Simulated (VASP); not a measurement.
Wanted: the native input for a VASP 6.6.1 run.

```yaml
Task: single point
Functional: PBE
Potentials_or_basis: VASP PAW PBE potentials, release 64 (Mg, F)
Cutoff: 600 eV
k_mesh: 10 × 10 × 10
Occupations: gaussian, width 0.02 eV
Spin: no spin polarisation
Dipole_correction: no
Further_INCAR_settings: ALGO = Normal; EDIFF = 1e-06; NBANDS = 15; ISYM = 0
```

The structure of MgF2 lies in POSCAR:

```
MgF2
1.0
   -1.5453948928      2.5406854938      2.1518085181
    1.5453948928     -2.5406854938      2.1518085181
    1.5453948928      2.5406854938     -2.1518085181
Mg F
1 2
Direct
    0.3539809838      0.8539809838      0.5000000000
    0.9871886361      0.2297421856      0.7574464505
    0.4722957351      0.2297421856      0.2425535495
```

One way to write it, as run:

INCAR

```
SYSTEM = MgF2
  ALGO = Normal
  EDIFF = 1E-6
  ENCUT = 600
  GGA = PE
  GGA_COMPAT = .FALSE.
  ISIF = 2
  ISMEAR = 0
  ISYM = 0
  LASPH = .TRUE.
  LCHARG = .FALSE.
  LREAL = .FALSE.
  LWAVE = .FALSE.
  NBANDS = 15
  NELM = 120
  PREC = Accurate
  SIGMA = 0.02
```

KPOINTS

```
k-points
0
G
  10 10 10
  0 0 0
```

Potentials or basis: VASP PAW PBE potentials, release 64 (Mg, F).

Run with:

```console
$ cat potpaw_PBE.64/Mg/POTCAR potpaw_PBE.64/F/POTCAR > POTCAR
$ mpirun -np 1 vasp_std > vasp.out
```

It gave:

- Pressure: -1.0 GPa
- Largest force: 0.015 eV/Å
- Band gap on the k mesh: 5.72 eV (least direct gap 6.33 eV)

Wall time 8.7 min on 1 thread of Intel Xeon 8259CL (shared host), peak memory 0.41 GiB.
